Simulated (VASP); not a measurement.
**BaTe: single point with PBEsol**

BaTe:

```
CELL_PARAMETERS angstrom
0.00000 3.47137 3.47137
3.47137 0.00000 3.47137
3.47137 3.47137 0.00000
ATOMIC_POSITIONS crystal
Ba 0.00000 0.00000 0.00000
Te 0.50000 0.50000 0.50000
```

```json
{
  "Program": "VASP 6.6.1",
  "Task": "single point",
  "Functional": "PBEsol",
  "Potentials or basis": "VASP PAW PBE potentials, release 64 (Ba_sv, Te)",
  "Cutoff": "520 eV",
  "k mesh": "6 × 6 × 6",
  "Occupations": "gaussian, width 0.01 eV",
  "Spin": "non-collinear spin, zero start, spin-orbit coupling",
  "Starting moments": "[[0.0, 0.0, 0.0], [0.0, 0.0, 0.0]] μB",
  "Dipole correction": "no",
  "Further INCAR settings": "ALGO = Normal; EDIFF = 1e-06; NBANDS = 28"
}
```

```yaml
Pressure: 0.4 GPa
Net_moment: 0.00 μB per cell
Valence_electrons_inside_the_program's_atomic_spheres: Ba 7.89; Te 3.47
```

Moments on the atoms (μB; x, y, z):
```
Ba  0.00 0.00 0.00
Te  0.00 0.00 0.00
```

It took 73 s on 1 thread of Intel(R) Xeon(R) 6975P-C (Granite Rapids), with other jobs on the host, peak memory 0.49 GiB.

Caveat: the PAW data sets were made with another functional, which shifts forces and pressure a little.
